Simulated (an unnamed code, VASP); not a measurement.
One calculation of EuH4, two programs

File INCAR:

```
SYSTEM = EuH4
  ALGO = Normal
  EDIFF = 1E-7
  EDIFFG = -0.04
  ENCUT = 600
  GGA = PE
  IBRION = 2
  ISIF = 3
  ISMEAR = 0
  ISPIN = 2
  LASPH = .True.
  LCHARG = .False.
  LMAXMIX = 6
  LORBIT = 11
  LREAL = .False.
  LWAVE = .False.
  MAGMOM = 7 0 0 0 0
  NELM = 150
  NSW = 90
  PREC = Accurate
  SIGMA = 0.1
```

KPOINTS

```
k-points
0
Gamma
  6 6 6
  0 0 0
```

The input POSCAR:

```
EuH4
1.0
   -2.7815664900      2.7815664900      1.7450112800
    2.7815664900     -2.7815664900      1.7450112800
    2.7815664900      2.7815664900     -1.7450112800
Eu H
1 4
Direct
    0.0000000000      0.0000000000      0.0000000000
    0.4000000100      0.2000000100      0.6000000200
    0.2000000100      0.5999999900      0.8000000000
    0.5999999900      0.7999999900      0.3999999800
    0.7999999900      0.4000000100      0.2000000000
```

Input for the unnamed code:

```yaml
crystal:
  lattice:
    - [-2.78156649, 2.78156649, 1.74501128]
    - [2.78156649, -2.78156649, 1.74501128]
    - [2.78156649, 2.78156649, -1.74501128]
  atoms:
    - { symbol: Eu, position: [0.0, 0.0, 0.0], spin: 7.0 }
    - { symbol: H, position: [0.40000001, 0.20000001, 0.60000002] }
    - { symbol: H, position: [0.20000001, 0.59999999, 0.8] }
    - { symbol: H, position: [0.59999999, 0.79999999, 0.39999998] }
    - { symbol: H, position: [0.79999999, 0.40000001, 0.2] }
basis:
  ecutwfc: 420
kpoints:
  mp_grid: { grid: [6, 6, 6] }
hamiltonian:
  xc: pbe
scf:
  occupations: { method: gaussian, width: 0.1 }
  lower_state_search: "off"
output:
  forces: true
  stress: true
  eigenvalues: true
  populations: true
magnetization:
  spin_polarized: true
relax:
  adjacent_minimum: "off"
  f_tol: 0.04
  max_steps: 70
  cell: { stress_tol: 0.4 }
```

Change from the starting cell: species swapped into the HoAu4 type (I4/m, No. 87).

Alike in both runs: task relaxation of cell and atoms; functional PBE; k mesh 6 × 6 × 6; occupations gaussian, width 0.1 eV; collinear spin.

|  | VASP | unnamed code |
| --- | --- | --- |
| version | VASP 6.6.1 | unnamed code |
| potentials or method | VASP PAW PBE potentials, release 64 (Eu, H), cutoff 600 eV | scalar-relativistic, plane waves, PAW |
| valence electrons in the cell | 21 | 21 |

VASP gave:

```
gap on the k mesh at the Fermi level, each at its own relaxed structure (eV)  : none
net moment per atom (μB)                                                      : 1.32
size of the moment on the site where the two differ most (μB)                 : 6.36
relaxed volume (Å³/atom)                                                      : 8.12
relaxed length of the cell vector where the two differ most in proportion (Å) : 3.756
```

Which values does the unnamed code return?

gap on the k mesh at the Fermi level, each at its own relaxed structure (eV): none; net moment per atom (μB): 1.32; size of the moment on the site where the two differ most (μB): 6.31; relaxed volume (Å³/atom): 8.16; relaxed length of the cell vector where the two differ most in proportion (Å): 3.761.

Site moments also hang on the region over which each program counts them. A gap of «none» marks a metal or a gap that the smearing closes.

Spin-orbit coupling is off throughout. Noted on VASP's run: the volume moved by over 15 %.

Cost of the runs:

|  | unnamed code | VASP |
| --- | --- | --- |
| wall time | 30 s | not given |
| run on | 1 thread | 1 core |
| processor | Intel Xeon 6975P-C (Granite Rapids) | Intel Xeon Platinum 8488C (Sapphire Rapids) |
| launch command | `dft run input.yaml --threads 1 --pin off --max-ram 2560MiB --backend cpu --events-out ev --progress --plain --runs-dir out` | `mpirun -np 1 vasp_std > vasp.out` |

Each time is that of a single run on a host shared with other jobs, which can slow it. The unnamed code's time covers its whole relaxation, of 11 steps. The unnamed code was a development build.
